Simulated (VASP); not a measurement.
# InSb (F-43m) in VASP: a series of runs

Runs on InSb. Level: LDA. Tasks: single point.

All numbers are computed with VASP 6.6.1; they aren't measurements. Logs are shortened: lines on timing, memory, paths and dates and some standing lists are left out, and cuts for length are marked.

### 1 The cell of the first run

Symmetry: F-43m, No. 216, cubic system. Conventional cell: a = 6.450 Å, b = 6.450 Å, c = 6.450 Å, α = 90.00°, β = 90.00°, γ = 90.00°. Within 3.7 Å of In (site symmetry -43m) lie 4 Sb at 2.79 Å. Within 3.7 Å of Sb (site symmetry -43m) lie 4 In at 2.79 Å.

### 2 Single point, LDA

INCAR

```
SYSTEM = InSb
ALGO = Normal
EDIFF = 1E-6
ENCUT = 500
GGA_COMPAT = .False.
ISIF = 2
ISMEAR = 0
LASPH = .True.
LCHARG = .True.
LELF = .True.
LREAL = .False.
LVHAR = .True.
LWAVE = .False.
NBANDS = 16
NELM = 120
PREC = Accurate
SIGMA = 0.1
```

KPOINTS

```
k-points
0
Gamma
  10 10 10
  0 0 0
```

POSCAR

```
InSb
1.0
    0.0000000000      3.2251371366      3.2251371366
    3.2251371366      0.0000000000      3.2251371366
    3.2251371366      3.2251371366      0.0000000000
In Sb
1 1
Direct
    0.0000000000      0.0000000000      0.0000000000
    0.2500000000      0.2500000000      0.2500000000
```

Potentials or basis: VASP PAW LDA potentials, release 64 (In_d, Sb).

Launch:

```console
> cat potpaw_LDA.64/In_d/POTCAR potpaw_LDA.64/Sb/POTCAR > POTCAR
> mpirun -np 1 vasp_std > vasp.out
```

OUTCAR:

```text
SYSTEM = InSb
   EDIFF = 1E-6
   ENCUT = 500
   ISIF = 2
   ISMEAR = 0
   LASPH = .True.
   LREAL = .False.
   NELM = 120
   PREC = Accurate

 ion  position               nearest neighbor table
   1  0.000  0.000  0.000-   2 2.79   2 2.79   2 2.79   2 2.79
   2  0.250  0.250  0.250-   1 2.79   1 2.79   1 2.79   1 2.79

  LATTYP: Found a face centered cubic cell.
 ALAT       =     6.4502742732

  Lattice vectors:

 A1 = (   0.0000000000,   3.2251371366,   3.2251371366)
 A2 = (   3.2251371366,   0.0000000000,   3.2251371366)
 A3 = (   3.2251371366,   3.2251371366,   0.0000000000)

Analysis of symmetry for initial positions (statically):
=====================================================================
 Subroutine PRICEL returns:
 Original cell was already a primitive cell.

 Routine SETGRP: Setting up the symmetry group for a
 face centered cubic supercell.

 Subroutine GETGRP returns: Found 24 space group operations
 (whereof 24 operations were pure point group operations)
 out of a pool of 48 trial point group operations.

The static configuration has the point symmetry T_d .

Analysis of symmetry for dynamics (positions and initial velocities):
=====================================================================
 Subroutine PRICEL returns:
 Original cell was already a primitive cell.

 Routine SETGRP: Setting up the symmetry group for a
 face centered cubic supercell.

 Subroutine GETGRP returns: Found 24 space group operations
 (whereof 24 operations were pure point group operations)
 out of a pool of 48 trial point group operations.

The dynamic configuration has the point symmetry T_d .

 Subroutine INISYM returns: Found 24 space group operations
 (whereof 24 operations are pure point group operations),
 and found     1 'primitive' translations

----------------------------------------------------------------------------------------

                                     Primitive cell

  volume of cell :      67.0926

  direct lattice vectors                    reciprocal lattice vectors
     0.000000000  3.225137137  3.225137137    -0.155032167  0.155032167  0.155032167
     3.225137137  0.000000000  3.225137137     0.155032167 -0.155032167  0.155032167
     3.225137137  3.225137137  0.000000000     0.155032167  0.155032167 -0.155032167

  length of vectors
     4.561032679  4.561032679  4.561032679     0.268523591  0.268523591  0.268523591

  position of ions in fractional coordinates (direct lattice)
     0.000000000  0.000000000  0.000000000
     0.250000000  0.250000000  0.250000000

  ion indices of the primitive-cell ions
   primitive index   ion index
                 1           1
                 2           2

----------------------------------------------------------------------------------------

 KPOINTS: k-points

Automatic generation of k-mesh.
 Grid dimensions read from file:
 generate k-points for:   10   10   10

 Generating k-lattice:

  Cartesian coordinates                     Fractional coordinates (reciprocal lattice)
    -0.015503217  0.015503217  0.015503217     0.100000000  0.000000000  0.000000000
     0.015503217 -0.015503217  0.015503217     0.000000000  0.100000000  0.000000000
     0.015503217  0.015503217 -0.015503217     0.000000000  0.000000000  0.100000000

  Length of vectors
     0.026852359  0.026852359  0.026852359

  Shift w.r.t. Gamma in fractional coordinates (k-lattice)
     0.000000000  0.000000000  0.000000000

 Subroutine IBZKPT returns following result:
 ===========================================

 Found     47 irreducible k-points:

 Following reciprocal coordinates:
            Coordinates               Weight
  0.000000  0.000000  0.000000      1.000000
  0.100000  0.000000  0.000000      8.000000
  0.200000  0.000000  0.000000      8.000000
  0.300000  0.000000  0.000000      8.000000
  0.400000  0.000000  0.000000      8.000000
  0.500000  0.000000  0.000000      4.000000
[... 16 lines left out ...]
  0.300000  0.300000  0.000000      6.000000
  0.400000  0.300000  0.000000     24.000000
 [... further k-points ...]
   k-points           NKPTS =     47   k-points in BZ     NKDIM =     47   number of bands    NBANDS=     16
   number of dos      NEDOS =    301   number of ions     NIONS =      2
   total plane-waves  NPLWV =  46656
   dimension x,y,z NGX =    36 NGY =   36 NGZ =   36
   dimension x,y,z NGXF=    72 NGYF=   72 NGZF=   72
   ions per type =               1   1
   NGX,Y,Z   is equivalent  to a cutoff of  13.12, 13.12, 13.12 a.u.
   NGXF,Y,Z  is equivalent  to a cutoff of  26.24, 26.24, 26.24 a.u.
 SYSTEM =  InSb
   PREC   = accura    normal or accurate (medium, high low for compatibility)
   ISTART =      0    job   : 0-new  1-cont  2-samecut
   ICHARG =      2    charge: 1-file 2-atom 10-const
   ISPIN  =      1    spin polarized calculation?
   LNONCOLLINEAR =      F non collinear calculations
   LSORBIT =      F    spin-orbit coupling
   LASPH  =      T    aspherical Exc in radial PAW
   ENCUT  =  500.0 eV  36.75 Ry    6.06 a.u.   8.32  8.32  8.32*2*pi/ulx,y,z
   NELM   =    120;   NELMIN=  2; NELMDL= -5     # of ELM steps
   EDIFF  = 0.1E-05   stopping-criterion for ELM
   LREAL  =      F    real-space projection
   EDIFFG = 0.1E-04   stopping-criterion for IOM
   NSW    =      0    number of steps for IOM
   IBRION =     -1    ionic relax: 0-MD 1-quasi-New 2-CG
   NFREE  =      0    steps in history (QN), initial steepest desc. (CG)
   ISIF   =      2    stress and relaxation
   ISYM   =      2    0-nonsym 1-usesym 2-fastsym
   POTIM  = 0.5000    time-step for ionic-motion
   TEBEG  =    0.0;   TEEND  =   0.0 temperature during run
   PSTRESS=    0.0 pullay stress
   NELECT =      18.0000    total number of electrons
   NUPDOWN=      -1.0000    fix difference up-down
   EMIN   =  10.00;   EMAX   =-10.00  energy-range for DOS
   EFERMI =   0.00;   METHOD = LEGACY
   ISMEAR =     0;   SIGMA  =   0.10  broadening in eV -4-tet -1-fermi 0-gaus
   EFERMI_NEDOS =   21; number of points for ismear=-14 and -15
   IALGO  =     38    algorithm
   IMIX   =      4    mixing-type and parameters
     AMIX     =   0.40;   BMIX     =  1.00
     AMIX_MAG =   1.60;   BMIX_MAG =  1.00
  volume/ion in A,a.u.               =      33.55       226.38
  Fermi-wavevector in a.u.,A,eV,Ry     =   1.055863  1.995291 15.168404  1.114846
  Thomas-Fermi vector in A             =   2.191077
   LORBIT       =      0    0 simple, 1 ext, 2 COOP (PROOUT), +10 PAW based schemes
   GGA     = CA    functional components
   LHFCALC =     F    Hartree Fock is set to
   AEXX    =    0.0000 exact exchange contribution
   IVDW    =     0    specifies the selected vdW correction
   LEPSILON=     F    determine dielectric tensor
   LRPA    =     F    only Hartree local field effects (RPA)
 non-spin polarized calculation
 Gauss-broadening in eV      SIGMA  =   0.10
  energy-cutoff  :      500.00
  volume of cell :       67.09
 maximum number of plane-waves:      1724
 NGX is ok and might be reduce to    36

 number of electron      17.9999996 magnetization

 Free energy of the ion-electron system (eV)
  ---------------------------------------------------
  ext. energy  EPLUGINS =         0.00000000
  ---------------------------------------------------
  free energy    TOTEN  =        -8.21569460 eV

  energy without entropy =       -8.21550426  energy(sigma->0) =       -8.21559943

 E-fermi :   5.0701     XC(G=0):  -9.0484

 val. band max:        5.0327985192   @ k =   0.0000   0.0000   0.0000
 cond. band min:       5.4769026461   @ k =   0.5000   0.0000   0.0000
 fundamental gap:      0.4441041270
 Fermi energy:         5.0700614103

 k-point     1 :       0.0000    0.0000    0.0000
  band No.  band energies     occupation
      1      -9.5551      2.00000
      2      -9.5551      2.00000
      3      -9.5551      2.00000
      4      -9.4640      2.00000
      5      -9.4640      2.00000
      6      -5.8255      2.00000
[... 8 lines left out ...]
     15      13.3193      0.00000
     16      13.3193      0.00000

 k-point     2 :       0.1000    0.0000    0.0000
  band No.  band energies     occupation
      1      -9.5603      2.00000
      2      -9.5529      2.00000
      3      -9.5529      2.00000
      4      -9.4642      2.00000
      5      -9.4642      2.00000
      6      -5.7323      2.00000
[... 8 lines left out ...]
     15      12.6438      0.00000
     16      12.6438      0.00000

 k-point     3 :       0.2000    0.0000    0.0000
  band No.  band energies     occupation
      1      -9.5737      2.00000
      2      -9.5472      2.00000
      3      -9.5472      2.00000
      4      -9.4644      2.00000
      5      -9.4644      2.00000
      6      -5.4633      2.00000
[... 8 lines left out ...]
     15      12.2500      0.00000
     16      12.2500      0.00000

 k-point     4 :       0.3000    0.0000    0.0000
  band No.  band energies     occupation
      1      -9.5900      2.00000
      2      -9.5409      2.00000
      3      -9.5409      2.00000
      4      -9.4640      2.00000
      5      -9.4640      2.00000
      6      -5.0592      2.00000
[... 8 lines left out ...]
     15      12.5035      0.00000
     16      12.5035      0.00000
[... 324 lines left out ...]
 k-point    22 :      -0.2000    0.2000    0.0000
  band No.  band energies     occupation
      1      -9.5964      2.00000
      2      -9.5382      2.00000
      3      -9.5351      2.00000
      4      -9.4672      2.00000
      5      -9.4631      2.00000
      6      -4.9173      2.00000
[... 8 lines left out ...]
     15      13.2726      0.00000
     16      13.8178      0.00000

 k-point    23 :       0.3000    0.3000    0.0000
  band No.  band energies     occupation
      1      -9.6147      2.00000
      2      -9.5245      2.00000
      3      -9.5245      2.00000
      4      -9.4771      2.00000
      5      -9.4579      2.00000
      6      -4.7817      2.00000
[... 8 lines left out ...]
     15      14.1856      0.00000
     16      14.6087      0.00000

 k-point    24 :       0.4000    0.3000    0.0000
  band No.  band energies     occupation
      1      -9.6247      2.00000
      2      -9.5198      2.00000
      3      -9.5187      2.00000
      4      -9.4790      2.00000
      5      -9.4572      2.00000
      6      -4.4252      2.00000
[... 8 lines left out ...]
     15      14.6126      0.00000
     16      15.0265      0.00000

 [... further k-points ...]
[... 5 lines left out ...]
  --------------------------------------------------------------------------------------
  -------------------------------------------------------------------------------------
  Total        0.0337758      0.0337758      0.0337758     -0.0000000      0.0000000     -0.0000000
  in kB        0.8065684      0.8065684      0.8065684     -0.0000000      0.0000000     -0.0000000
  external PRESSURE =       0.8065684 kB  Pullay stress =       0.0000000 kB

 VOLUME and BASIS-vectors are now :
 -----------------------------------------------------------------------------
  energy-cutoff  :      500.00
  volume of cell :       67.09
      direct lattice vectors                 reciprocal lattice vectors
     0.000000000  3.225137137  3.225137137    -0.155032167  0.155032167  0.155032167
     3.225137137  0.000000000  3.225137137     0.155032167 -0.155032167  0.155032167
     3.225137137  3.225137137  0.000000000     0.155032167  0.155032167 -0.155032167

 POSITION                                       TOTAL-FORCE (eV/Angst)
 -----------------------------------------------------------------------------------
      0.00000      0.00000      0.00000        -0.000000      0.000000      0.000000
      1.61257      1.61257      1.61257         0.000000     -0.000000     -0.000000
 -----------------------------------------------------------------------------------
    total drift:                               -0.000000     -0.000000     -0.000000

  FREE ENERGIE OF THE ION-ELECTRON SYSTEM (eV)
  ---------------------------------------------------
  free  energy   TOTEN  =        -8.2156945988 eV

  energy  without entropy=       -8.2155042635  energy(sigma->0) =       -8.21559943
```

It took 48 s on 1 thread of Intel Xeon 8481C, shared host; peak memory 0.2 GiB.

Results:

```
Free energy            : -8.2157 eV
Pressure               : 0.1 GPa
Band gap on the k mesh : zero (filled and empty bands touch)
```

Caveat: semilocal functionals underestimate gaps, and a narrow one can read as zero; spin-orbit coupling is left out, which moves the levels of the heavy elements.

(Continued in part 2 of 2.)

The gap in the log of VASP goes by the Fermi energy; the results here count the filled bands.